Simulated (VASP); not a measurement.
Set up this calculation in VASP 6.6.1, as the native input.

```yaml
Task: single point
Functional: r2SCAN
Potentials_or_basis: VASP PAW PBE potentials, release 64 (P)
Cutoff: 520 eV
k_mesh: 8 × 1 × 6
Occupations: gaussian, width 0.02 eV
Spin: no spin polarisation
Dipole_correction: no
Further_INCAR_settings: ALGO = Normal; EDIFF = 1e-06; NBANDS = 18
```

The system is P, a slab with vacuum.

```
CELL_PARAMETERS angstrom
3.33984 0.00000 0.00000
0.00000 35.38148 0.00000
0.00000 0.00000 4.59461
ATOMIC_POSITIONS crystal
P 0.00000 0.97054 0.59088
P 0.00000 0.02946 0.40912
P 0.50000 0.02946 0.09088
P 0.50000 0.97054 0.90912
```

The input as run:

POSCAR

```
P
1.0
    3.3398423145      0.0000000000      0.0000000000
    0.0000000000     35.3814795550      0.0000000000
    0.0000000000      0.0000000000      4.5946092061
P
4
Direct
    0.0000000000      0.9705424851      0.5908796571
    0.0000000000      0.0294575149      0.4091203429
    0.5000000000      0.0294575149      0.0908796571
    0.5000000000      0.9705424851      0.9091203429
```

INCAR.step1

```
  ALGO = Normal
  EDIFF = 1E-4
  ENCUT = 520
  GGA = PE
  ISMEAR = 0
  LASPH = T
  LCHARG = F
  LREAL = F
  LWAVE = T
  NBANDS = 18
  NELM = 80
  PREC = Accurate
  SIGMA = 0.02
```

INCAR.step2

```
  ALGO = Normal
  EDIFF = 1E-6
  ENCUT = 520
  ISIF = 2
  ISMEAR = 0
  ISTART = 1
  LASPH = T
  LCHARG = F
  LMIXTAU = T
  LREAL = F
  LWAVE = F
  METAGGA = R2SCAN
  NBANDS = 18
  NELM = 80
  PREC = Accurate
  SIGMA = 0.02
```

KPOINTS

```
k-points
0
Gamma
  8 1 6
```

Potentials or basis: VASP PAW PBE potentials, release 64 (P).

Run with:

```sh
$ cat potpaw_PBE.64/P/POTCAR > POTCAR
$ cp INCAR.step1 INCAR
$ mpirun -np 1 vasp_std > vasp.out
$ cp INCAR.step2 INCAR
$ mpirun -np 1 vasp_std > vasp.out
```

It gave:

* Largest force: 0.093 eV/Å
* Band gap on the k mesh: 1.17 eV

Caveat: there is no dipole correction, which matters where the two faces differ; the PAW data sets were made with another functional, which shifts forces and pressure a little.

Run time: 12 min on 1 thread of Intel(R) Xeon(R) 6975P-C (Granite Rapids), on a shared host, peak memory 0.74 GiB.
